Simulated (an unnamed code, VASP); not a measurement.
## Two plane-wave programs on AlB2N3

```
CELL_PARAMETERS angstrom
3.61215 0.00000 0.00000
-1.80607 3.12821 0.00000
0.00000 0.00000 4.22444
ATOMIC_POSITIONS crystal
Al 0.00000 0.00000 0.00000
B 0.00000 0.00000 0.50000
B 0.66667 0.33333 0.50000
N 0.33333 0.66667 0.00000
N 0.66667 0.33333 0.00000
N 0.33333 0.66667 0.50000
```

Alike in both runs: task relaxation of cell and atoms; functional PBE; k mesh 12 × 12 × 10; occupations gaussian, width 0.1 eV; no spin polarisation.

|  | VASP | unnamed code |
| --- | --- | --- |
| version | VASP 6.6.1 | unnamed code |
| potentials or method | VASP PAW PBE potentials, release 64 (Al, B, N) | scalar-relativistic, plane waves, PAW |
| plane-wave cutoff (eV) | 600 | 420 |
| valence electrons in the cell | 24 | 24 |

The unnamed code gave:

* gap on the k mesh at the Fermi level, each at its own relaxed structure (eV): none
* relaxed volume (Å³/atom): 7.97
* relaxed length of the cell vector where the two differ most in proportion (Å): 4.203

Q: Estimate VASP's values.

A: gap on the k mesh at the Fermi level, each at its own relaxed structure (eV): none; relaxed volume (Å³/atom): 7.94; relaxed length of the cell vector where the two differ most in proportion (Å): 4.197.

A gap of «none» marks a metal or a gap that the smearing closes.

How long it took:

|  | VASP | unnamed code |
| --- | --- | --- |
| wall time | not given | 82 s |
| run on | 1 core | 1 thread |
| processor | Intel Xeon 6975P-C (Granite Rapids) | Arm Neoverse V2 |
| launch command | `mpirun -np 1 vasp_std > vasp.out` | `dft run input.yaml --threads 1 --pin off --max-ram 2560MiB --backend cpu --events-out ev --progress --plain --runs-dir out` |

Each time is that of a single run on a host shared with other jobs, which can slow it. The unnamed code's time covers its whole relaxation, of 7 steps. The unnamed code was a development build.
